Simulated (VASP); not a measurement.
# Na (Im-3m) in VASP: further runs

The runs below take Na through single point, with PBE.

All numbers are computed with VASP 6.6.1; they aren't measurements. Logs are shortened: lines on timing, memory, paths and dates and some standing lists are left out, and cuts for length are marked.

### Step 1. The cell of the first run

Symmetry: Im-3m, No. 229, cubic system. The conventional cell has a = 4.198 Å, b = 4.198 Å, c = 4.198 Å, α = 90.00°, β = 90.00°, γ = 90.00°. Na (site symmetry m-3m) has 14 Na at 3.64 to 4.20 Å within 4.8 Å.

### Step 2. Single point, PBE (36.99 Å³/atom)

Input file INCAR:

```
PREC     = Accurate       # precision mode
ENCUT    = 520            # plane-wave cutoff, eV
EDIFF    = 1E-6           # SCF threshold, eV
ISMEAR   = 0              # smearing method
SIGMA    = 0.05           # smearing width, eV
LREAL    = F              # projectors in reciprocal space
LASPH    = T              # aspherical terms in the spheres
NELM     = 80             # most SCF steps
ALGO     = Fast           # electronic algorithm
ISIF     = 2              # what is computed and relaxed
LWAVE    = F              # write WAVECAR
LCHARG   = F              # write CHGCAR
GGA      = PE             # functional
NBANDS   = 10             # bands
```

Input file KPOINTS:

```
regular mesh
0
Gamma
  14 14 14
```

Input file POSCAR:

```
Na
1.0
   -2.0990239680      2.0990239680      2.0990239680
    2.0990239680     -2.0990239680      2.0990239680
    2.0990239680      2.0990239680     -2.0990239680
Na
1
Direct
    0.0000000000      0.0000000000      0.0000000000
```

Potentials or basis: VASP PAW PBE potentials, release 64 (Na_pv).

Command:

```
$ cat potpaw_PBE.64/Na_pv/POTCAR > POTCAR
$ mpirun -np 1 vasp_std > vasp.out
```

OUTCAR:

```text
PREC = Accurate
   ENCUT = 520
   EDIFF = 1E-6
   ISMEAR = 0
   LREAL = F
   LASPH = T
   NELM = 80
   ISIF = 2
   GGA = PE

 ion  position               nearest neighbor table
   1  0.000  0.000  0.000-

  LATTYP: Found a body centered cubic cell.
 ALAT       =     4.1980479360

  Lattice vectors:

 A1 = (  -2.0990239680,   2.0990239680,   2.0990239680)
 A2 = (   2.0990239680,  -2.0990239680,   2.0990239680)
 A3 = (   2.0990239680,   2.0990239680,  -2.0990239680)

Analysis of symmetry for initial positions (statically):
=====================================================================
 Subroutine PRICEL returns:
 Original cell was already a primitive cell.

 Routine SETGRP: Setting up the symmetry group for a
 body centered cubic supercell.

 Subroutine GETGRP returns: Found 48 space group operations
 (whereof 48 operations were pure point group operations)
 out of a pool of 48 trial point group operations.

The static configuration has the point symmetry O_h .

Analysis of symmetry for dynamics (positions and initial velocities):
=====================================================================
 Subroutine PRICEL returns:
 Original cell was already a primitive cell.

 Routine SETGRP: Setting up the symmetry group for a
 body centered cubic supercell.

 Subroutine GETGRP returns: Found 48 space group operations
 (whereof 48 operations were pure point group operations)
 out of a pool of 48 trial point group operations.

The dynamic configuration has the point symmetry O_h .

 Subroutine INISYM returns: Found 48 space group operations
 (whereof 48 operations are pure point group operations),
 and found     1 'primitive' translations

----------------------------------------------------------------------------------------

                                     Primitive cell

  volume of cell :      36.9924

  direct lattice vectors                    reciprocal lattice vectors
    -2.099023968  2.099023968  2.099023968     0.000000000  0.238205951  0.238205951
     2.099023968 -2.099023968  2.099023968     0.238205951  0.000000000  0.238205951
     2.099023968  2.099023968 -2.099023968     0.238205951  0.238205951  0.000000000

  length of vectors
     3.635616159  3.635616159  3.635616159     0.336874086  0.336874086  0.336874086

  position of ions in fractional coordinates (direct lattice)
     0.000000000  0.000000000  0.000000000

  ion indices of the primitive-cell ions
   primitive index   ion index
                 1           1

----------------------------------------------------------------------------------------

 KPOINTS: regular mesh

Automatic generation of k-mesh.
 Grid dimensions read from file:
 generate k-points for:   14   14   14

 Generating k-lattice:

  Cartesian coordinates                     Fractional coordinates (reciprocal lattice)
     0.000000000  0.017014711  0.017014711     0.071428571  0.000000000  0.000000000
     0.017014711  0.000000000  0.017014711     0.000000000  0.071428571  0.000000000
     0.017014711  0.017014711  0.000000000     0.000000000  0.000000000  0.071428571

  Length of vectors
     0.024062435  0.024062435  0.024062435

  Shift w.r.t. Gamma in fractional coordinates (k-lattice)
     0.000000000  0.000000000  0.000000000

 Subroutine IBZKPT returns following result:
 ===========================================

 Found    104 irreducible k-points:

 Following reciprocal coordinates:
            Coordinates               Weight
  0.000000  0.000000  0.000000      1.000000
  0.071429  0.000000  0.000000     12.000000
  0.142857  0.000000  0.000000     12.000000
  0.214286  0.000000  0.000000     12.000000
  0.285714  0.000000  0.000000     12.000000
  0.357143  0.000000  0.000000     12.000000
[... 16 lines left out ...]
  0.285714  0.285714  0.000000     24.000000
  0.357143  0.285714 -0.000000     24.000000
 [... further k-points ...]
   k-points           NKPTS =    104   k-points in BZ     NKDIM =    104   number of bands    NBANDS=     10
   number of dos      NEDOS =    301   number of ions     NIONS =      1
   total plane-waves  NPLWV =  21952
   dimension x,y,z NGX =    28 NGY =   28 NGZ =   28
   dimension x,y,z NGXF=    56 NGYF=   56 NGZF=   56
   ions per type =               1
   NGX,Y,Z   is equivalent  to a cutoff of  12.80, 12.80, 12.80 a.u.
   NGXF,Y,Z  is equivalent  to a cutoff of  25.61, 25.61, 25.61 a.u.
 SYSTEM =  unknown system
   PREC   = accura    normal or accurate (medium, high low for compatibility)
   ISTART =      0    job   : 0-new  1-cont  2-samecut
   ICHARG =      2    charge: 1-file 2-atom 10-const
   ISPIN  =      1    spin polarized calculation?
   LNONCOLLINEAR =      F non collinear calculations
   LSORBIT =      F    spin-orbit coupling
   LASPH  =      T    aspherical Exc in radial PAW
   ENCUT  =  520.0 eV  38.22 Ry    6.18 a.u.   6.76  6.76  6.76*2*pi/ulx,y,z
   NELM   =     80;   NELMIN=  2; NELMDL= -5     # of ELM steps
   EDIFF  = 0.1E-05   stopping-criterion for ELM
   LREAL  =      F    real-space projection
   EDIFFG = 0.1E-04   stopping-criterion for IOM
   NSW    =      0    number of steps for IOM
   IBRION =     -1    ionic relax: 0-MD 1-quasi-New 2-CG
   NFREE  =      0    steps in history (QN), initial steepest desc. (CG)
   ISIF   =      2    stress and relaxation
   ISYM   =      2    0-nonsym 1-usesym 2-fastsym
   POTIM  = 0.5000    time-step for ionic-motion
   TEBEG  =    0.0;   TEEND  =   0.0 temperature during run
   PSTRESS=    0.0 pullay stress
   NELECT =       7.0000    total number of electrons
   NUPDOWN=      -1.0000    fix difference up-down
   EMIN   =  10.00;   EMAX   =-10.00  energy-range for DOS
   EFERMI =   0.00;   METHOD = LEGACY
   ISMEAR =     0;   SIGMA  =   0.05  broadening in eV -4-tet -1-fermi 0-gaus
   EFERMI_NEDOS =   21; number of points for ismear=-14 and -15
   IALGO  =     68    algorithm
   IMIX   =      4    mixing-type and parameters
     AMIX     =   0.40;   BMIX     =  1.00
     AMIX_MAG =   1.60;   BMIX_MAG =  1.00
  volume/ion in A,a.u.               =      36.99       249.64
  Fermi-wavevector in a.u.,A,eV,Ry     =   0.939875  1.776106 12.018912  0.883365
  Thomas-Fermi vector in A             =   2.067231
   LORBIT       =      0    0 simple, 1 ext, 2 COOP (PROOUT), +10 PAW based schemes
   GGA     = PE    functional components
   LHFCALC =     F    Hartree Fock is set to
   AEXX    =    0.0000 exact exchange contribution
   IVDW    =     0    specifies the selected vdW correction
   LEPSILON=     F    determine dielectric tensor
   LRPA    =     F    only Hartree local field effects (RPA)
 non-spin polarized calculation
 RMM-DIIS sequential band-by-band and
 Gauss-broadening in eV      SIGMA  =   0.05
  energy-cutoff  :      520.00
  volume of cell :       36.99
 maximum number of plane-waves:      1012
   NGX = 13   NGY = 13   NGZ = 13

 number of electron       7.0000005 magnetization

 Free energy of the ion-electron system (eV)
  ---------------------------------------------------
  ext. energy  EPLUGINS =         0.00000000
  ---------------------------------------------------
  free energy    TOTEN  =        -1.31083354 eV

  energy without entropy =       -1.30968447  energy(sigma->0) =       -1.31025900

 E-fermi :   0.3002     XC(G=0):  -6.5077

 val. band max:        0.2841229183   @ k =  -0.3571   0.4286   0.1429
 cond. band min:       0.3650851725   @ k =   0.3571   0.0714   0.0714
 fundamental gap:      0.0809622542
 Fermi energy:         0.3001961282

 k-point     1 :       0.0000    0.0000    0.0000
  band No.  band energies     occupation
      1     -24.5631      2.00000
      2     -24.5631      2.00000
      3     -24.5631      2.00000
      4      -2.9474      2.00000
      5      12.0816      0.00000
      6      12.0816      0.00000
      7      12.0817      0.00000
      8      13.0829      0.00000
      9      13.0829      0.00000
     10      13.6412      0.00000

 k-point     2 :       0.0714    0.0000    0.0000
  band No.  band energies     occupation
      1     -24.5649      2.00000
      2     -24.5637      2.00000
      3     -24.5631      2.00000
      4      -2.8573      2.00000
      5      10.8890      0.00000
      6      11.5023      0.00000
      7      11.7303      0.00000
      8      12.3544      0.00000
      9      12.5619      0.00000
     10      13.9486      0.00000

 k-point     3 :       0.1429    0.0000    0.0000
  band No.  band energies     occupation
      1     -24.5699      2.00000
      2     -24.5654      2.00000
      3     -24.5631      2.00000
      4      -2.5879      2.00000
      5       9.0157      0.00000
      6      10.6514      0.00000
      7      11.1187      0.00000
      8      11.5239      0.00000
      9      12.2643      0.00000
     10      14.0607      0.00000

 k-point     4 :       0.2143    0.0000    0.0000
  band No.  band energies     occupation
      1     -24.5771      2.00000
      2     -24.5678      2.00000
      3     -24.5630      2.00000
      4      -2.1422      2.00000
      5       7.2133      0.00000
      6       9.9070      0.00000
      7      10.5531      0.00000
      8      10.8341      0.00000
      9      11.8382      0.00000
     10      14.4760      0.00000

 k-point     5 :       0.2857    0.0000    0.0000
  band No.  band energies     occupation
      1     -24.5851      2.00000
      2     -24.5705      2.00000
      3     -24.5630      2.00000
      4      -1.5246      2.00000
      5       5.5355      0.00000
      6       9.3167      0.00000
      7      10.0983      0.00000
      8      10.2969      0.00000
      9      11.3910      0.00000
     10      14.9676      0.00000

 k-point     6 :       0.3571    0.0000    0.0000
  band No.  band energies     occupation
      1     -24.5922      2.00000
      2     -24.5729      2.00000
      3     -24.5630      2.00000
      4      -0.7413      2.00000
      5       3.9950      0.00000
      6       8.8918      0.00000
      7       9.7701      0.00000
      8       9.9139      0.00000
      9      11.0222      0.00000
     10      15.5260      0.00000
[... 183 lines left out ...]
 k-point    21 :       0.2857    0.2143    0.0000
  band No.  band energies     occupation
      1     -24.5928      2.00000
      2     -24.5778      2.00000
      3     -24.5666      2.00000
      4       0.2830      1.37346
      5       3.7575      0.00000
      6       5.1336      0.00000
      7       8.6733      0.00000
      8      11.8359      0.00000
      9      13.2374      0.00000
     10      15.2679      0.00000

 k-point    22 :       0.3571    0.2143    0.0000
  band No.  band energies     occupation
      1     -24.5937      2.00000
      2     -24.5802      2.00000
      3     -24.5668      2.00000
      4       1.2643      0.00000
      5       2.5197      0.00000
      6       4.9263      0.00000
      7       8.5130      0.00000
      8      11.7462      0.00000
      9      13.9610      0.00000
     10      14.7938      0.00000

 k-point    23 :       0.2857    0.2857    0.0000
  band No.  band energies     occupation
      1     -24.5918      2.00000
      2     -24.5822      2.00000
      3     -24.5673      2.00000
      4       1.1942      0.00000
      5       3.2554      0.00000
      6       4.0309      0.00000
      7       8.4297      0.00000
      8      12.4271      0.00000
      9      13.2147      0.00000
     10      15.1517      0.00000

 k-point    24 :       0.3571    0.2857   -0.0000
  band No.  band energies     occupation
      1     -24.5903      2.00000
      2     -24.5849      2.00000
      3     -24.5675      2.00000
      4       2.0508      0.00000
      5       2.4626      0.00000
      6       3.7350      0.00000
      7       8.3482      0.00000
      8      12.5965      0.00000
      9      13.4943      0.00000
     10      14.5821      0.00000

 [... further k-points ...]

------------------------ aborting loop because EDIFF is reached ----------------------------------------

  FORCE on cell =-STRESS in cart. coord.  units (eV):
  Direction    XX          YY          ZZ          XY          YZ          ZX
  --------------------------------------------------------------------------------------
  -------------------------------------------------------------------------------------
  Total       -0.0259487     -0.0259487     -0.0259487      0.0000000     -0.0000000      0.0000000
  in kB       -1.1238629     -1.1238629     -1.1238629      0.0000000     -0.0000000      0.0000000
  external PRESSURE =      -1.1238629 kB  Pullay stress =       0.0000000 kB

 VOLUME and BASIS-vectors are now :
 -----------------------------------------------------------------------------
  energy-cutoff  :      520.00
  volume of cell :       36.99
      direct lattice vectors                 reciprocal lattice vectors
    -2.099023968  2.099023968  2.099023968     0.000000000  0.238205951  0.238205951
     2.099023968 -2.099023968  2.099023968     0.238205951  0.000000000  0.238205951
     2.099023968  2.099023968 -2.099023968     0.238205951  0.238205951  0.000000000

 POSITION                                       TOTAL-FORCE (eV/Angst)
 -----------------------------------------------------------------------------------
      0.00000      0.00000      0.00000        -0.000000      0.000000      0.000000
 -----------------------------------------------------------------------------------
    total drift:                               -0.000000     -0.000000     -0.000000

  FREE ENERGIE OF THE ION-ELECTRON SYSTEM (eV)
  ---------------------------------------------------
  free  energy   TOTEN  =        -1.3108335355 eV

  energy  without entropy=       -1.3096844699  energy(sigma->0) =       -1.31025900
```

Run time: 16 s. Hardware: 1 thread of Intel Xeon Platinum 8488C (Sapphire Rapids), shared host; peak memory 0.16 GiB.

What came out:

```yaml
Free_energy: -1.3108 eV
Pressure: -0.1 GPa
Band_gap_on_the_k_mesh: zero (an odd number of electrons rules out a gap without spin polarisation)
```

(Continued in part 2 of 2.)

The gap in the log of VASP goes by the Fermi energy; the results here count the filled bands.